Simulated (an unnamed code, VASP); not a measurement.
One calculation of BiO5, two programs

```
Bi O
1.0
     3.43501    0.00000    0.00000
    -1.71750    2.97480    0.00000
     0.00000    0.00000   10.69441
Bi O
1 5
Direct
  0.00000 0.00000 0.00000
  0.66667 0.33333 0.88229
  0.00000 0.00000 0.55897
  0.66667 0.33333 0.50000
  0.00000 0.00000 0.44103
  0.66667 0.33333 0.11771
```

Change from the starting cell: species swapped into the Mg5Cd type (P-6m2, No. 187).

Alike in both runs: functional PBE; k mesh 6 × 6 × 2; occupations gaussian, width 0.1 eV; no spin polarisation.

The unnamed code relaxed the structure, and its values are those at the end. VASP's run is a single point on that final structure, the one shown.

|  | VASP | unnamed code |
| --- | --- | --- |
| version | VASP 6.6.1 | unnamed code |
| potentials or method | VASP PAW PBE potentials, release 64 (Bi_d, O_h) | scalar-relativistic, plane waves, PAW |
| plane-wave cutoff (eV) | 1340 | 420 |
| valence electrons in the cell | 45 | 45 |

|  | VASP | unnamed code | unnamed code less VASP |
| --- | --- | --- | --- |
| gap on the k mesh at the Fermi level (eV) | none | none | - |
| pressure (GPa) | 0.1 | 0.2 | +0.12 |
| rms of the force components (eV/Å) | 0.011 | 0.010 | -0.0013 |

A gap of «none» marks a metal or a gap that the smearing closes.

Neither program's run includes spin-orbit coupling.

Cost of the runs:

|  | unnamed code | VASP |
| --- | --- | --- |
| wall time | 96 s | not given |
| run on | 1 thread | 1 core |
| processor | Arm Neoverse V2 | Intel Xeon Platinum 8488C (Sapphire Rapids) |
| launch command | `dft run input.yaml --threads 1 --pin off --max-ram 2560MiB --backend cpu --events-out ev --progress --plain --runs-dir out` | `mpirun -np 1 vasp_std > vasp.out` |

Each run was timed once on a host shared with other jobs, which can slow it. The unnamed code's time covers its whole relaxation, of 22 steps. The unnamed code was a development build. These times show the scale of the cost.
